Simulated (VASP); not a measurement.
SrTe:

```
Sr Te
1.0
     0.00000    3.53859    3.53859
     3.53859    0.00000    3.53859
     3.53859    3.53859    0.00000
Sr Te
1 1
Direct
  0.00000 0.00000 0.00000
  0.25000 0.25000 0.25000
```

This cell differs from its parent crystal: strain -5.0%.

Base run:

| Property | Result |
| --- | --- |
| Program | VASP 6.6.1 |
| Functional | PBE |
| Potentials or basis | VASP PAW PBE potentials, release 64 (Sr_sv, Te) |
| Cutoff | 500 eV |
| k mesh | 4 × 4 × 4 |
| Occupations | gaussian, width 0.01 eV |
| Spin | no spin polarisation |

Its results: band gap on the k mesh 3.04 eV; pressure 4.9 GPa.

Problem. The run is repeated on the same cell with these changes: functional from PBE to r2SCAN; cutoff from 500 eV to 550 eV; k mesh from 4 × 4 × 4 to 6 × 6 × 6. What comes out?

Solution. Band gap on the k mesh 3.34 eV; pressure 4.9 GPa.

Several settings changed at once.

Caveats: the cell stands under pressure; spin-orbit coupling is left out, which moves the levels of the heavy elements; the PAW data sets were made with another functional, which shifts forces and pressure a little (at least some runs).

A k mesh can miss the band edges.

Wall-clock times with 2 atoms in the input: PBE single point, 9.9 s; r2SCAN single point, 1.9 min. They ran on one MPI rank of Intel Xeon Platinum 8559C (Emerald Rapids). Launch command: `mpirun -np 1 vasp_std > vasp.out`. Each time covers all that its run computed. The hosts were shared with other jobs.
